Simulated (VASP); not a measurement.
BaTiO3: electric field gradients with PBEsol

The system is BaTiO3.

```
Ba Ti O
1.0
     3.99980    0.00000    0.00000
     0.00000    3.99980    0.00000
     0.00000    0.00000    4.13854
Ba Ti O
1 1 3
Direct
  0.00000 0.00000 0.00000
  0.50000 0.50000 0.48200
  0.50000 0.50000 0.01600
  0.50000 0.00000 0.51500
  0.00000 0.50000 0.51500
```

This cell differs from its parent crystal: zz strain of +3 %.

| Quantity | Value |
| --- | --- |
| Program | VASP 6.6.1 |
| Task | electric field gradients |
| Functional | PBEsol |
| Potentials or basis | VASP PAW PBE potentials, release 64 (Ba_sv, Ti_sv, O_h) |
| Cutoff | 1000 eV |
| k mesh | 7 × 7 × 7 |
| Occupations | fermi-dirac, width 0.08 eV |
| Spin | no spin polarisation |
| Dipole correction | no |
| Further INCAR settings | ALGO = Normal; EDIFF = 1e-08; NBANDS = 28 |

```yaml
Pressure: -6.3 GPa
Largest_force: 0.829 eV/Å
Band_gap_on_the_k_mesh: 1.77 eV (least direct gap 2.06 eV)
Largest_electric_field_gradient_by_atom: Ba +2.2; Ti +20.8; O +25.2, +23.7 (each value once) V/Å²
```

Forces in eV/Å, atoms in the order of the input:
```
Ba   0.000  0.000 -0.125
Ti   0.000  0.000 -0.360
O    0.000  0.000  0.829
O    0.000  0.000 -0.172
O    0.000  0.000 -0.172
```

Stress tensor (GPa, compression positive):
```
-5.09  0.00  0.00
 0.00 -5.09  0.00
 0.00  0.00 -8.70
```

Levels at points of the mesh, in eV from the valence-band top:
```csv
k point,band 18,band 19,band 20,band 21,band 22,band 23
"(0.00, 0.00, 0.00)",-0.35,-0.29,-0.29,1.77,2.01,2.01
```

Electric field gradients, principal values (V/Å²):
| atom | least | middle | greatest (by size) |
| --- | --- | --- | --- |
| 1 Ba | -1.106 | -1.106 | 2.212 |
| 2 Ti | -10.401 | -10.401 | 20.802 |
| 3 O | -12.623 | -12.623 | 25.246 |
| 4 O | -7.554 | -16.187 | 23.741 |
| 5 O | -7.554 | -16.187 | 23.741 |

Run time: 6.5 min on 1 thread of Intel(R) Xeon(R) Platinum 8375C CPU @ 2.90GHz (Ice Lake), with other jobs on the host, peak memory 0.39 GiB.

Caveat: the cell differs from its parent crystal (zz strain of +3 %); the cell stands under tension; without QUAD_EFG the Cq values of the log hold for a quadrupole moment of 1 mb, not for the nuclei; the PAW data sets were made with another functional, which shifts forces and pressure a little; spin-orbit coupling is left out, which moves the levels of the heavy elements. A k mesh can miss the band edges.
